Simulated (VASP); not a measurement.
Here is a VASP 6.6.1 calculation.

File INCAR:

```
SYSTEM = Zr3TiC4
PREC = Accurate
ENCUT = 520
EDIFF = 1E-7
ISMEAR = 0
SIGMA = 0.2
LREAL = .False.
LASPH = .True.
NELM = 100
ALGO = Normal
ISIF = 2
LWAVE = .False.
LCHARG = .True.
GGA = PE
LELF = .True.
LVHAR = .True.
NBANDS = 42
```

The input KPOINTS:

```
regular mesh
0
Gamma
  6 4 4
  0 0 0
```

Contents of POSCAR:

```
Zr3TiC4
1.0
    0.0000000000      0.0000000000      3.2755686030
    3.2688528049     -4.6215224853      0.0000000000
    3.2688528049      4.6215224853      0.0000000000
Zr Ti C
3 1 4
Direct
    0.0000000000      0.5000000000      0.5000000000
    0.5000000000      0.5000000000      0.0000000000
    0.5000000000      0.0000000000      0.5000000000
    0.0000000000      0.0000000000      0.0000000000
    0.0000000000      0.7548179297      0.2451820703
    0.5000000000      0.7596579960      0.7596579960
    0.5000000000      0.2403420040      0.2403420040
    0.0000000000      0.2451820703      0.7548179297
```

Potentials or basis: VASP PAW PBE potentials, release 64 (Zr_sv, Ti_sv, C).

Command:

```bash
$ cat potpaw_PBE.64/Zr_sv/POTCAR potpaw_PBE.64/Ti_sv/POTCAR potpaw_PBE.64/C/POTCAR > POTCAR
$ mpirun -np 1 vasp_std > vasp.out
```

Question: Estimate the band gap on the k mesh.

Answer: Zero (bands 32 and 33 overlap by 1.27 eV).

Question: Estimate the pressure.

Answer: 0.2 GPa.

Forces in eV/Å, atoms in the order of the input:
```
Zr   0.000  0.000  0.000
Zr   0.000  0.000  0.000
Zr   0.000  0.000  0.000
Ti   0.000  0.000  0.000
C    0.000 -0.009  0.000
C   -0.008  0.000  0.000
C    0.008  0.000  0.000
C    0.000  0.009  0.000
```

Time and hardware: the PBE single point behind this (8 atoms in its input) took 58 s (wall time) on one MPI rank of Intel Xeon 6975P-C (Granite Rapids). The host was shared, so the time is rough.
